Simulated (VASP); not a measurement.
Wanted: the native input for a VASP 6.6.1 run.

```
Task                   : relaxation of cell and atoms
Functional             : LDA
Potentials or basis    : VASP PAW LDA potentials, release 64 (Hf_pv, O)
Cutoff                 : 600 eV
k mesh                 : 8 × 8 × 8
Occupations            : gaussian, width 0.01 eV
Spin                   : no spin polarisation
Dipole correction      : no
Further INCAR settings : ALGO = Normal; EDIFF = 1e-07; IBRION = 2; EDIFFG = -0.05; NSW = 60; ISIF = 3
```

The structure of HfO2 lies in POSCAR:

```
HfO2
1.0
    0.0000000000      2.5575000000      2.5575000000
    2.5575000000      0.0000000000      2.5575000000
    2.5575000000      2.5575000000      0.0000000000
Hf O
1 2
Direct
    0.0000000000      0.0000000000      0.0000000000
    0.2500000000      0.2500000000      0.2500000000
    0.7500000000      0.7500000000      0.7500000000
```

One way to write it, as run:

INCAR

```
SYSTEM = HfO2
ALGO = Normal
EDIFF = 1E-7
EDIFFG = -0.05
ENCUT = 600
GGA_COMPAT = .FALSE.
IBRION = 2
ISIF = 3
ISMEAR = 0
LASPH = .TRUE.
LCHARG = .FALSE.
LREAL = .FALSE.
LWAVE = .FALSE.
NELM = 120
NELMIN = 4
NSW = 60
PREC = Accurate
SIGMA = 0.01
```

KPOINTS

```
k-points
0
G
  8 8 8
  0 0 0
```

Potentials or basis: VASP PAW LDA potentials, release 64 (Hf_pv, O).

The run is started by

```sh
$ cat potpaw_LDA.64/Hf_pv/POTCAR potpaw_LDA.64/O/POTCAR > POTCAR
$ mpirun -np 1 vasp_std > vasp.out
```

It gave:

```json
{
  "Relaxed volume": "10.30 Å³/atom",
  "Relaxed cell": "a = 3.522 Å, b = 3.522 Å, c = 3.522 Å, α = 60.00°, β = 60.00°, γ = 60.00°",
  "Space group after relaxing (to 0.1 Å)": "Fm-3m (No. 225)",
  "Energy gained by relaxing": "56.4 meV/atom",
  "Ionic steps": "4",
  "Pressure after relaxing": "-0.1 GPa",
  "Band gap on the k mesh": "3.74 eV"
}
```

Caveat: spin-orbit coupling is left out, which moves the levels of the heavy elements.

It took 55 s on 1 thread of Intel(R) Xeon(R) Processor (Emerald Rapids) (shared host), peak memory 0.17 GiB.
